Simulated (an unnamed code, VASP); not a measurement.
**One calculation of Y, two programs**

Contents of POSCAR:

```
Y
1.0
    0.0000000000      2.4850000000      2.6838000000
    2.4850000000      0.0000000000      2.6838000000
    2.4850000000      2.4850000000      0.0000000000
Y
1
Direct
    0.0000000000      0.0000000000      0.0000000000
```

The input INCAR.step1:

```
ALGO = Normal ; EDIFF = 1E-4
ENCUT = 520 ; GGA = PE
ISMEAR = 0 ; LASPH = T
LCHARG = F ; LREAL = F
LWAVE = T ; NBANDS = 12
NELM = 80 ; PREC = Accurate
SIGMA = 0.15
```

Contents of INCAR.step2:

```
ALGO = Normal ; EDIFF = 1E-6
ENCUT = 520 ; ISIF = 2
ISMEAR = 0 ; ISTART = 1
LASPH = T ; LCHARG = F
LMIXTAU = T ; LREAL = F
LWAVE = F ; METAGGA = R2SCAN
NBANDS = 12 ; NELM = 80
PREC = Accurate ; SIGMA = 0.15
```

KPOINTS

```
k-points
0
Gamma
  16 16 16
```

Input for the unnamed code:

```yaml
crystal:
  lattice:
    - [0.0, 2.485, 2.6838]
    - [2.485, 0.0, 2.6838]
    - [2.485, 2.485, 0.0]
  atoms:
    - { symbol: "Y", position: [0.0, 0.0, 0.0] }
basis:
  ecutwfc: 500
kpoints:
  mp_grid: { grid: [16, 16, 16] }
hamiltonian:
  xc: r2scan
scf:
  occupations: { method: gaussian, width: 0.15 }
output:
  forces: true
  stress: true
  eigenvalues: true
```

Change from the starting cell: strain +0.000 along x and y, +0.080 along z, atoms carried along.

Alike in both runs: task single point; functional r2SCAN; k mesh 16 × 16 × 16; occupations gaussian, width 0.15 eV; no spin polarisation.

```csv
,VASP,unnamed code
version,VASP 6.6.1,unnamed code
potentials or method,"VASP PAW PBE potentials, release 64 (Y_sv)","scalar-relativistic, plane waves, PAW"
plane-wave cutoff (eV),520,500
valence electrons in the cell,11,11
```

The unnamed code gave:

| Quantity | Value |
| --- | --- |
| gap on the k mesh at the Fermi level (eV) | none |
| pressure (GPa) | 0.0 |
| traceless stress, the component that is largest in VASP (GPa) | -1.01 |

Q: Which values does VASP return?

A: gap on the k mesh at the Fermi level (eV): none; pressure (GPa): 0.1; traceless stress, the component that is largest in VASP (GPa): -1.00.

VASP's potentials were made for PBE, not for r2SCAN. A gap of «none» marks a metal or a gap that the smearing closes. With one functional, cell and mesh, what is left measures potentials, basis and numerics.

Time and hardware:

- unnamed code: 14 s of wall time on 1 thread of an Arm Neoverse V1, started by `dft run input.yaml --threads 1 --pin off --max-ram 2560MiB --backend cpu --events-out ev --progress --plain --runs-dir out`.

Each run was timed once on a host shared with other jobs, which can slow it. A run may also have computed things that aren't shown. The unnamed code was a development build.
